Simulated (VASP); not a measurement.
# Al96N96F (a cell with a defect) in VASP: relaxation of the atoms with PBE

Aim: the relaxation of the atoms of Al96N96F (a cell with a defect) with PBE.

Everything below comes from runs of VASP 6.6.1. Logs are shortened: lines on timing, memory, paths and dates and some standing lists are left out, and cuts for length are marked.

## (1) The cell of the first run

The cell holds a defect, 193 atoms: a = 12.519 Å, b = 12.519 Å, c = 15.052 Å, α = 90.00°, β = 90.00°, γ = 120.00°.

## (2) Relaxation of the atoms, PBE

INCAR

```
ALGO = Normal
EDIFF = 1E-7
EDIFFG = -0.03
ENCUT = 520
GGA = PE
IBRION = 2
ISIF = 2
ISMEAR = 0
LASPH = T
LCHARG = F
LREAL = Auto
LWAVE = F
NCORE = 2
NELECT = 776.0
NELM = 60
NSW = 100
PREC = Accurate
SIGMA = 0.01
```

KPOINTS

```
k-points
0
Gamma
  1 1 1
```

POSCAR

```
Al96N96F
1.0
   12.5190278300      0.0000001200      0.0000000000
   -6.2595140100     10.8417960700      0.0000000000
    0.0000000000      0.0000000000     15.0522098900
Al N F
96 96 1
Direct
    0.1666666700      0.0833333300      0.1664117900
    0.0833333300      0.1666666700      0.3330784600
    0.1666666700      0.0833333300      0.4997451200
    0.0833333300      0.1666666700      0.6664117900
    0.1666666700      0.0833333300      0.8330784600
    0.0833333300      0.1666666700      0.9997451200
[... 185 lines left out ...]
    0.8333333300      0.9166666700      0.7935882100
    0.5000000000      0.5000000000      0.2300000000
```

Potentials or basis: VASP PAW PBE potentials, release 64 (Al, N, F).

Run with:

```bash
$ cat potpaw_PBE.64/Al/POTCAR potpaw_PBE.64/N/POTCAR potpaw_PBE.64/F/POTCAR > POTCAR
$ mpirun -np 8 vasp_gam > vasp.out
```

OUTCAR:

```text
EDIFF = 1E-7
   EDIFFG = -0.03
   ENCUT = 520
   GGA = PE
   IBRION = 2
   ISIF = 2
   ISMEAR = 0
   LASPH = T
   LREAL = Auto
   NELECT = 776.0
   NELM = 60
   NSW = 100
   PREC = Accurate

 ion  position               nearest neighbor table
   1  0.167  0.083  0.166- 116 1.90 122 1.90  98 1.90  97 1.91  24 3.09  20 3.09  30 3.09  26 3.09
                             6 3.09   2 3.09   7 3.13  19 3.13  25 3.13  73 3.13  31 3.13  91 3.13
   2  0.083  0.167  0.333- 103 1.90 169 1.90  97 1.90 100 1.91   9 3.09  75 3.09   7 3.09  73 3.09
                             3 3.09   1 3.09   8 3.13  20 3.13  74 3.13  26 3.13  32 3.13  92 3.13
   3  0.167  0.083  0.500- 118 1.90 124 1.90 100 1.90  99 1.91  20 3.09  26 3.09  22 3.09  28 3.09
                             2 3.09   4 3.09  21 3.13   9 3.13  27 3.13  75 3.13  33 3.13  93 3.13
   4  0.083  0.167  0.666- 105 1.90 171 1.90  99 1.90 102 1.91   9 3.09  11 3.09  75 3.09  77 3.09
                             3 3.09   5 3.09  10 3.13  22 3.13  76 3.13  28 3.13  34 3.13  94 3.13
   5  0.167  0.083  0.833- 120 1.90 126 1.90 102 1.90 101 1.91  24 3.09  30 3.09  22 3.09  28 3.09
                             6 3.09   4 3.09  23 3.13  11 3.13  29 3.13  77 3.13  35 3.13  95 3.13
   6  0.083  0.167  1.000- 107 1.90 173 1.90 101 1.90  98 1.91  11 3.09  77 3.09   7 3.09  73 3.09
                             5 3.09   1 3.09  12 3.13  24 3.13  30 3.13  78 3.13  36 3.13  96 3.13
   7  0.167  0.333  0.166-  98 1.90 128 1.90 104 1.90 103 1.91   6 3.09   2 3.09  36 3.09  32 3.09
                            12 3.09   8 3.09   1 3.13  13 3.13  31 3.13  79 3.13  73 3.13  37 3.13
   8  0.083  0.417  0.333- 109 1.90 175 1.90 103 1.90 106 1.91  15 3.09  81 3.09  13 3.09  79 3.09
                             9 3.09   7 3.09  14 3.13   2 3.13  80 3.13  32 3.13  74 3.13  38 3.13
   9  0.167  0.333  0.500- 100 1.90 130 1.90 106 1.90 105 1.91   2 3.09  32 3.09   4 3.09  34 3.09
[... 269 lines left out ...]
 191  0.917  0.833  0.960-  90 1.90  24 1.90  96 1.90  95 1.91
 192  0.833  0.917  0.794-  77 1.90  71 1.90  95 1.90  94 1.91
 193  0.500  0.500  0.230-  37 2.04  31 2.04  61 2.04  56 2.38  62 2.38  32 2.38

  LATTYP: Found a hexagonal cell.
 ALAT       =    12.5190278300
 C/A-ratio  =     1.2023465475

  Lattice vectors:

 A1 = (  12.5190278300,   0.0000001200,   0.0000000000)
 A2 = (  -6.2595140100,  10.8417960700,   0.0000000000)
 A3 = (   0.0000000000,   0.0000000000,  15.0522098900)

Analysis of symmetry for initial positions (statically):
=====================================================================
 Subroutine PRICEL returns:
 Original cell was already a primitive cell.

 Routine SETGRP: Setting up the symmetry group for a
 hexagonal supercell.

 Subroutine GETGRP returns: Found  6 space group operations
 (whereof  2 operations were pure point group operations)
 out of a pool of 24 trial point group operations.

The static configuration has the point symmetry C_1h.
 The point group associated with its full space group is C_3v.

Analysis of symmetry for dynamics (positions and initial velocities):
[... 145 lines left out ...]
  energy-cutoff  :      520.00
  volume of cell :     2043.02
 maximum number of plane-waves:     27553
 NGX is ok and might be reduce to    96

--------------------------------------- Ionic step        1  -------------------------------------------

 number of electron     775.9999937 magnetization

 Free energy of the ion-electron system (eV)
  ---------------------------------------------------
  ext. energy  EPLUGINS =         0.00000000
  ---------------------------------------------------
  free energy    TOTEN  =     -1420.17391319 eV

  energy without entropy =    -1420.17391319  energy(sigma->0) =    -1420.17391319

------------------------ aborting loop because EDIFF is reached ----------------------------------------

  FORCE on cell =-STRESS in cart. coord.  units (eV):
  Direction    XX          YY          ZZ          XY          YZ          ZX
  --------------------------------------------------------------------------------------
  -------------------------------------------------------------------------------------
  Total       21.3099664     21.3099664     16.6952478      0.0000000      0.0000000     -0.0000000
  in kB       16.7117235     16.7117235     13.0927642      0.0000000      0.0000000     -0.0000000
  external PRESSURE =      15.5054037 kB  Pullay stress =       0.0000000 kB
[... 662 lines left out ...]
  FREE ENERGIE OF THE ION-ELECTRON SYSTEM (eV)
  ---------------------------------------------------
  free  energy   TOTEN  =     -1421.7869943011 eV

  energy  without entropy=    -1421.7869943011  energy(sigma->0) =    -1421.78699430

[... ionic steps 4 to 11 ...]

--------------------------------------- Ionic step       12  -------------------------------------------

 number of electron     775.9999939 magnetization

------------------------ aborting loop because EDIFF is reached ----------------------------------------
[... 449 lines left out ...]
--------------------------------------- Ionic step       14  -------------------------------------------

 number of electron     775.9999937 magnetization

 Free energy of the ion-electron system (eV)
  ---------------------------------------------------
  ext. energy  EPLUGINS =         0.00000000
  ---------------------------------------------------
  free energy    TOTEN  =     -1422.28014817 eV

  energy without entropy =    -1422.28014817  energy(sigma->0) =    -1422.28014817

 E-fermi :   6.1611     XC(G=0): -10.8517

 val. band max:        6.0906310769   @ k =   0.0000   0.0000   0.0000
 cond. band min:      10.0609404109   @ k =   0.0000   0.0000   0.0000
 fundamental gap:      3.9703093340
 Fermi energy:         6.1610737613

 k-point     1 :       0.0000    0.0000    0.0000
  band No.  band energies     occupation
      1     -18.0329      2.00000
      2      -9.0833      2.00000
      3      -8.6850      2.00000
      4      -8.6461      2.00000
      5      -8.3874      2.00000
      6      -8.3760      2.00000
[... 392 lines left out ...]
    399      11.6753      0.00000
    400      11.6799      0.00000
 [bands above 400 left out]

------------------------ aborting loop because EDIFF is reached ----------------------------------------

  FORCE on cell =-STRESS in cart. coord.  units (eV):
  Direction    XX          YY          ZZ          XY          YZ          ZX
  --------------------------------------------------------------------------------------
  -------------------------------------------------------------------------------------
  Total       18.9390114     18.9390114     15.5650415      0.0000000      0.0000000     -0.0000000
  in kB       14.8523708     14.8523707     12.2064326      0.0000000      0.0000000     -0.0000000
  external PRESSURE =      13.9703914 kB  Pullay stress =       0.0000000 kB
[... 208 lines left out ...]
  FREE ENERGIE OF THE ION-ELECTRON SYSTEM (eV)
  ---------------------------------------------------
  free  energy   TOTEN  =     -1422.2801481661 eV

  energy  without entropy=    -1422.2801481661  energy(sigma->0) =    -1422.28014817

 reached required accuracy - stopping structural energy minimisation
```

It took 52 min on 8 MPI ranks of Intel Xeon Platinum 8259CL at 2.50GHz (Skylake/Cascade Lake), shared host; peak memory 0.47 GiB.

What came out:

| Item | Value |
| --- | --- |
| Free energy | -1422.2801 eV |
| Energy gained by relaxing | 10.9 meV/atom |
| Ionic steps | 14 |
| Largest force after relaxing | 0.026 eV/Å |

The path:
| step | energy change (eV) | largest force (eV/Å) | pressure (GPa) |
| --- | --- | --- | --- |
| 1 | 0.0000 | 4.8449 | 1.55 |
| 2 | -0.0122 | 6.7469 | 1.75 |
| 3 | -1.6131 | 1.7937 | 1.46 |
| 4 | -1.9830 | 0.6285 | 1.39 |
| 5 | -1.9838 | 0.5751 | 1.39 |
| 6 | -2.0568 | 0.2054 | 1.39 |
| 7 | -2.0568 | 0.2031 | 1.39 |
| 8 | -2.0847 | 0.1199 | 1.38 |
| 9 | -2.0864 | 0.1462 | 1.39 |
| 10 | -2.0995 | 0.0560 | 1.39 |
| 11 | -2.0996 | 0.0574 | 1.39 |
| 12 | -2.1040 | 0.0433 | 1.40 |
| 13 | -2.1041 | 0.0425 | 1.40 |
| 14 | -2.1062 | 0.0264 | 1.40 |

Caveat: the k points lie up to 0.58 Å⁻¹ apart; the cell carries a net charge on a neutralising background, which shifts energy and pressure; the cell is charged against a uniform background, so pressure and absolute levels hang on convention.
